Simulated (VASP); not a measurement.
Input of a VASP 6.6.1 run:

POSCAR

```
VAsIO2
1.0
    5.2930470000     -0.0000002169      0.0000000000
    2.6465232500     -6.0996721085      0.0000000000
    0.0000000000      0.0000000000     -5.1704620000
I O V As
2 4 2 2
Direct
    0.7383685793      0.5232628413      0.7500000000
    0.2616314207      0.4767371587      0.2500000000
    0.2379738030      0.0000000000      0.0000000000
    0.7620261970      0.0000000000      0.5000000000
    0.7620261970      0.0000000000      0.0000000000
    0.2379738030      0.0000000000      0.5000000000
    0.4357862779      0.1284274443      0.7500000000
    0.5642137221      0.8715725557      0.2500000000
    0.0806889230      0.8386221541      0.7500000000
    0.9193110770      0.1613778459      0.2500000000
```

The input INCAR.step1:

```
PREC = Accurate
ENCUT = 520
ISMEAR = 1
SIGMA = 0.0174
LREAL = False
LASPH = True
NELM = 100
NBANDS = 48
GGA = PE
ALGO = Normal
EDIFF = 1E-4
LWAVE = True
LCHARG = False
```

File INCAR.step2:

```
PREC = Accurate
ENCUT = 520
EDIFF = 1E-7
ISMEAR = 1
SIGMA = 0.0174
LREAL = False
LASPH = True
NELM = 100
ALGO = Normal
ISIF = 2
LWAVE = False
LCHARG = False
METAGGA = R2SCAN
LMIXTAU = True
NBANDS = 48
ISTART = 1
```

The input KPOINTS:

```
regular mesh
0
Gamma
  5 5 4
```

Potentials or basis: VASP PAW PBE potentials, release 64 (I, O, V_sv, As).

Command:

```console
$ cat potpaw_PBE.64/I/POTCAR potpaw_PBE.64/O/POTCAR potpaw_PBE.64/V_sv/POTCAR potpaw_PBE.64/As/POTCAR > POTCAR
$ cp INCAR.step1 INCAR
$ mpirun -np 1 vasp_std > vasp.out
$ cp INCAR.step2 INCAR
$ mpirun -np 1 vasp_std > vasp.out
```

Question: Estimate the largest force.

Answer: 0.072 eV/Å.

Question: Predict the pressure.

Answer: -1.6 GPa.

Question: Predict the band gap on the k mesh.

Answer: Zero (bands 37 and 38 overlap by 0.41 eV).

Forces in eV/Å, atoms in the order of the input:
```
I    0.000 -0.005  0.000
I    0.000  0.005  0.000
O   -0.005  0.000  0.000
O    0.005  0.000  0.000
O    0.005  0.000  0.000
O   -0.005  0.000  0.000
V    0.000 -0.046  0.000
V    0.000  0.046  0.000
As   0.000  0.072  0.000
As   0.000 -0.072  0.000
```

Caveat: the PAW data sets were made with another functional, which shifts forces and pressure a little; spin-orbit coupling is left out, which moves the levels of the heavy elements; the run has no spin polarisation; semilocal functionals often make such compounds metallic where correlation or magnetic order opens a gap, which also shifts bond lengths. With open d or f shells a metallic result of r2SCAN can be an artefact of self-interaction; +U or a hybrid may open a gap.

The r2SCAN single point behind this (10 atoms in its input) took 37 min of wall time on one MPI rank of Intel Xeon 8259CL. The host was shared, so the time is rough.
